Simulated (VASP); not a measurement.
# Ir (Fm-3m) in VASP: single point with r2SCAN

Aim: the single point of Ir with r2SCAN.

Everything below comes from runs of VASP 6.6.1. Logs are shortened: lines on timing, memory, paths and dates and some standing lists are left out, and cuts for length are marked.

**1. The cell of the first run**

It takes space group Fm-3m (No. 225, cubic). Conventional cell: a = 3.942 Å, b = 3.942 Å, c = 3.942 Å, α = 90.00°, β = 90.00°, γ = 90.00°. Ir (site symmetry m-3m) has 12 Ir at 2.79 Å within 3.7 Å.

**2. Single point, r2SCAN**

POSCAR reads:

```
Ir
1.0
    0.0000000000      1.9710560000      1.9710560000
    1.9710560000      0.0000000000      1.9710560000
    1.9710560000      1.9710560000      0.0000000000
Ir
1
Direct
    0.0000000000      0.0000000000      0.0000000000
```

INCAR.step1 reads:

```
SYSTEM = Ir
  PREC = Accurate
  ENCUT = 550
  ISMEAR = -1
  SIGMA = 0.1
  LREAL = .False.
  LASPH = .True.
  NELM = 120
  NBANDS = 10
  GGA = PE
  ALGO = Normal
  EDIFF = 1E-5
  LWAVE = .True.
  LCHARG = .False.
  GGA_COMPAT = .False.
```

INCAR.step2 reads:

```
SYSTEM = Ir
  PREC = Accurate
  ENCUT = 550
  EDIFF = 1E-6
  ISMEAR = -1
  SIGMA = 0.1
  LREAL = .False.
  LASPH = .True.
  NELM = 120
  ALGO = Normal
  ISIF = 2
  LWAVE = .False.
  LCHARG = .True.
  METAGGA = R2SCAN
  LMIXTAU = .True.
  LELF = .True.
  LVHAR = .True.
  NBANDS = 10
  ISTART = 1
  GGA_COMPAT = .False.
```

KPOINTS reads:

```
regular mesh
0
Gamma
  15 15 15
  0 0 0
```

Potentials or basis: VASP PAW PBE potentials, release 64 (Ir).

The run is started by

```sh
$ cat potpaw_PBE.64/Ir/POTCAR > POTCAR
$ cp INCAR.step1 INCAR
$ mpirun -np 1 vasp_std > vasp.out
$ cp INCAR.step2 INCAR
$ mpirun -np 1 vasp_std > vasp.out
```

OUTCAR:

```text
SYSTEM = Ir
   PREC = Accurate
   ENCUT = 550
   EDIFF = 1E-6
   ISMEAR = -1
   LREAL = .False.
   LASPH = .True.
   NELM = 120
   ISIF = 2
   METAGGA = R2SCAN
   ISTART = 1

 ion  position               nearest neighbor table
   1  0.000  0.000  0.000-

  LATTYP: Found a face centered cubic cell.
 ALAT       =     3.9421120000

  Lattice vectors:

 A1 = (   0.0000000000,   1.9710560000,   1.9710560000)
 A2 = (   1.9710560000,   0.0000000000,   1.9710560000)
 A3 = (   1.9710560000,   1.9710560000,   0.0000000000)

Analysis of symmetry for initial positions (statically):
=====================================================================
 Subroutine PRICEL returns:
 Original cell was already a primitive cell.

 Routine SETGRP: Setting up the symmetry group for a
 face centered cubic supercell.

 Subroutine GETGRP returns: Found 48 space group operations
 (whereof 48 operations were pure point group operations)
 out of a pool of 48 trial point group operations.

The static configuration has the point symmetry O_h .

Analysis of symmetry for dynamics (positions and initial velocities):
=====================================================================
 Subroutine PRICEL returns:
 Original cell was already a primitive cell.

 Routine SETGRP: Setting up the symmetry group for a
 face centered cubic supercell.

 Subroutine GETGRP returns: Found 48 space group operations
 (whereof 48 operations were pure point group operations)
 out of a pool of 48 trial point group operations.

The dynamic configuration has the point symmetry O_h .

 Subroutine INISYM returns: Found 48 space group operations
 (whereof 48 operations are pure point group operations),
 and found     1 'primitive' translations

----------------------------------------------------------------------------------------

                                     Primitive cell

  volume of cell :      15.3153

  direct lattice vectors                    reciprocal lattice vectors
     0.000000000  1.971056000  1.971056000    -0.253671129  0.253671129  0.253671129
     1.971056000  0.000000000  1.971056000     0.253671129 -0.253671129  0.253671129
     1.971056000  1.971056000  0.000000000     0.253671129  0.253671129 -0.253671129

  length of vectors
     2.787494127  2.787494127  2.787494127     0.439371283  0.439371283  0.439371283

  position of ions in fractional coordinates (direct lattice)
     0.000000000  0.000000000  0.000000000

  ion indices of the primitive-cell ions
   primitive index   ion index
                 1           1

----------------------------------------------------------------------------------------

 KPOINTS: regular mesh

Automatic generation of k-mesh.
 Grid dimensions read from file:
 generate k-points for:   15   15   15

 Generating k-lattice:

  Cartesian coordinates                     Fractional coordinates (reciprocal lattice)
    -0.016911409  0.016911409  0.016911409     0.066666667  0.000000000  0.000000000
     0.016911409 -0.016911409  0.016911409     0.000000000  0.066666667  0.000000000
     0.016911409  0.016911409 -0.016911409     0.000000000  0.000000000  0.066666667

  Length of vectors
     0.029291419  0.029291419  0.029291419

  Shift w.r.t. Gamma in fractional coordinates (k-lattice)
     0.000000000  0.000000000  0.000000000

 Subroutine IBZKPT returns following result:
 ===========================================

 Found    120 irreducible k-points:

 Following reciprocal coordinates:
            Coordinates               Weight
  0.000000  0.000000  0.000000      1.000000
  0.066667  0.000000  0.000000      8.000000
  0.133333  0.000000  0.000000      8.000000
  0.200000  0.000000  0.000000      8.000000
  0.266667  0.000000  0.000000      8.000000
  0.333333  0.000000  0.000000      8.000000
[... 16 lines left out ...]
  0.133333  0.133333  0.000000      6.000000
  0.200000  0.133333  0.000000     24.000000
 [... further k-points ...]
   k-points           NKPTS =    120   k-points in BZ     NKDIM =    120   number of bands    NBANDS=     10
   number of dos      NEDOS =    301   number of ions     NIONS =      1
   total plane-waves  NPLWV =  13824
   dimension x,y,z NGX =    24 NGY =   24 NGZ =   24
   dimension x,y,z NGXF=    48 NGYF=   48 NGZF=   48
   ions per type =               1
   NGX,Y,Z   is equivalent  to a cutoff of  14.31, 14.31, 14.31 a.u.
   NGXF,Y,Z  is equivalent  to a cutoff of  28.63, 28.63, 28.63 a.u.
 SYSTEM =  Ir
   PREC   = accura    normal or accurate (medium, high low for compatibility)
   ISTART =      1    job   : 0-new  1-cont  2-samecut
   ICHARG =      0    charge: 1-file 2-atom 10-const
   ISPIN  =      1    spin polarized calculation?
   LNONCOLLINEAR =      F non collinear calculations
   LSORBIT =      F    spin-orbit coupling
   LASPH  =      T    aspherical Exc in radial PAW
   ENCUT  =  550.0 eV  40.42 Ry    6.36 a.u.   5.33  5.33  5.33*2*pi/ulx,y,z
   NELM   =    120;   NELMIN=  2; NELMDL=  0     # of ELM steps
   EDIFF  = 0.1E-05   stopping-criterion for ELM
   LREAL  =      F    real-space projection
   EDIFFG = 0.1E-04   stopping-criterion for IOM
   NSW    =      0    number of steps for IOM
   IBRION =     -1    ionic relax: 0-MD 1-quasi-New 2-CG
   NFREE  =      0    steps in history (QN), initial steepest desc. (CG)
   ISIF   =      2    stress and relaxation
   ISYM   =      2    0-nonsym 1-usesym 2-fastsym
   POTIM  = 0.5000    time-step for ionic-motion
   TEBEG  =    0.0;   TEEND  =   0.0 temperature during run
   PSTRESS=    0.0 pullay stress
   NELECT =       9.0000    total number of electrons
   NUPDOWN=      -1.0000    fix difference up-down
   EMIN   =  10.00;   EMAX   =-10.00  energy-range for DOS
   EFERMI =   0.00;   METHOD = LEGACY
   ISMEAR =    -1;   SIGMA  =   0.10  broadening in eV -4-tet -1-fermi 0-gaus
   EFERMI_NEDOS =   21; number of points for ismear=-14 and -15
   IALGO  =     38    algorithm
   IMIX   =      4    mixing-type and parameters
     AMIX     =   0.40;   BMIX     =  1.00
     AMIX_MAG =   1.60;   BMIX_MAG =  1.00
  volume/ion in A,a.u.               =      15.32       103.35
  Fermi-wavevector in a.u.,A,eV,Ry     =   1.371240  2.591267 25.583011  1.880298
  Thomas-Fermi vector in A             =   2.496954
   LORBIT       =      0    0 simple, 1 ext, 2 COOP (PROOUT), +10 PAW based schemes
   METAGGA = R2SCAN    functional components
   LHFCALC =     F    Hartree Fock is set to
   AEXX    =    0.0000 exact exchange contribution
   IVDW    =     0    specifies the selected vdW correction
   LEPSILON=     F    determine dielectric tensor
   LRPA    =     F    only Hartree local field effects (RPA)
 non-spin polarized calculation
  energy-cutoff  :      550.00
  volume of cell :       15.32
 maximum number of plane-waves:       463
 NGX is ok and might be reduce to    24

 number of electron       9.0000000 magnetization

 Free energy of the ion-electron system (eV)
  ---------------------------------------------------
  ext. energy  EPLUGINS =         0.00000000
  ---------------------------------------------------
  free energy    TOTEN  =       -52.31261284 eV

  energy without entropy =      -52.28263532  energy(sigma->0) =      -52.29762408

 E-fermi :   8.8418     XC(G=0): -14.7825

 val. band max:        8.8199498022   @ k =  -0.4000   0.4667   0.0667
 cond. band min:       8.8951776106   @ k =  -0.4667   0.4000   0.0000
 fundamental gap:      0.0752278084
 Fermi energy:         8.8418056634

 k-point     1 :       0.0000    0.0000    0.0000
  band No.  band energies     occupation
      1      -1.8187      2.00000
      2       5.3091      2.00000
      3       5.3091      2.00000
      4       5.3091      2.00000
      5       7.6854      1.99998
      6       7.6854      1.99998
      7      24.0920      0.00000
      8      29.4694      0.00000
      9      29.4694      0.00000
     10      29.4694      0.00000

 k-point     2 :       0.0667    0.0000    0.0000
  band No.  band energies     occupation
      1      -1.6287      2.00000
      2       5.2133      2.00000
      3       5.3886      2.00000
      4       5.3886      2.00000
      5       7.6386      1.99999
      6       7.6386      1.99999
      7      24.3996      0.00000
      8      28.4887      0.00000
      9      29.7619      0.00000
     10      29.7619      0.00000

 k-point     3 :       0.1333    0.0000    0.0000
  band No.  band energies     occupation
      1      -1.0854      2.00000
      2       4.9839      2.00000
      3       5.5795      2.00000
      4       5.5795      2.00000
      5       7.5596      1.99999
      6       7.5596      1.99999
      7      25.1959      0.00000
      8      26.6319      0.00000
      9      30.5946      0.00000
     10      30.5946      0.00000

 k-point     4 :       0.2000    0.0000    0.0000
  band No.  band energies     occupation
      1      -0.2870      2.00000
      2       4.7870      2.00000
      3       5.7241      2.00000
      4       5.7241      2.00000
      5       7.6334      1.99999
      6       7.6334      1.99999
      7      24.6174      0.00000
      8      26.0029      0.00000
      9      31.8131      0.00000
     10      31.8131      0.00000
[... 222 lines left out ...]
 k-point    22 :      -0.0667    0.0667    0.0000
  band No.  band energies     occupation
      1      -1.3194      2.00000
      2       5.0411      2.00000
      3       5.5011      2.00000
      4       5.5491      2.00000
      5       7.4315      2.00000
      6       7.7225      1.99997
      7      24.8792      0.00000
      8      27.6114      0.00000
      9      29.5423      0.00000
     10      30.5543      0.00000

 k-point    23 :       0.1333    0.1333    0.0000
  band No.  band energies     occupation
      1      -0.8342      2.00000
      2       4.6371      2.00000
      3       5.8566      2.00000
      4       5.8566      2.00000
      5       6.9431      2.00000
      6       7.9628      1.99970
      7      25.6642      0.00000
      8      27.8438      0.00000
      9      29.3953      0.00000
     10      29.3953      0.00000

 k-point    24 :       0.2000    0.1333    0.0000
  band No.  band energies     occupation
      1      -0.2193      2.00000
      2       4.3414      2.00000
      3       6.0252      2.00000
      4       6.1225      2.00000
      5       6.8010      2.00000
      6       8.1178      1.99857
      7      26.4354      0.00000
      8      26.6127      0.00000
      9      29.2743      0.00000
     10      29.9189      0.00000

 [... further k-points ...]

------------------------ aborting loop because EDIFF is reached ----------------------------------------

  FORCE on cell =-STRESS in cart. coord.  units (eV):
  Direction    XX          YY          ZZ          XY          YZ          ZX
  --------------------------------------------------------------------------------------
  -------------------------------------------------------------------------------------
  Total       -2.0726366     -2.0726366     -2.0726366     -0.0000000      0.0000000      0.0000000
  in kB     -216.8237558   -216.8237558   -216.8237558     -0.0000000      0.0000000      0.0000000
  external PRESSURE =    -216.8237558 kB  Pullay stress =       0.0000000 kB

 VOLUME and BASIS-vectors are now :
 -----------------------------------------------------------------------------
  energy-cutoff  :      550.00
  volume of cell :       15.32
      direct lattice vectors                 reciprocal lattice vectors
     0.000000000  1.971056000  1.971056000    -0.253671129  0.253671129  0.253671129
     1.971056000  0.000000000  1.971056000     0.253671129 -0.253671129  0.253671129
     1.971056000  1.971056000  0.000000000     0.253671129  0.253671129 -0.253671129

 POSITION                                       TOTAL-FORCE (eV/Angst)
 -----------------------------------------------------------------------------------
      0.00000      0.00000      0.00000         0.000000      0.000000     -0.000000
 -----------------------------------------------------------------------------------
    total drift:                               -0.000000      0.000000      0.000000

  FREE ENERGIE OF THE ION-ELECTRON SYSTEM (eV)
  ---------------------------------------------------
  free  energy   TOTEN  =       -52.3126128365 eV

  energy  without entropy=      -52.2826353218  energy(sigma->0) =      -52.29762408
```

Run time: 61 s. Hardware: 1 thread of Intel Xeon 8481C, shared host; peak memory 0.16 GiB.

What came out:

```yaml
Free_energy: -52.3126 eV
Pressure: -21.7 GPa
Band_gap_on_the_k_mesh: zero (an odd number of electrons rules out a gap without spin polarisation)
```

Caveat: the cell stands under tension; the PAW data sets were made with another functional, which shifts forces and pressure a little; spin-orbit coupling is left out, which moves the levels of the heavy elements.

The gap in the log of VASP goes by the Fermi energy; the results here count the filled bands.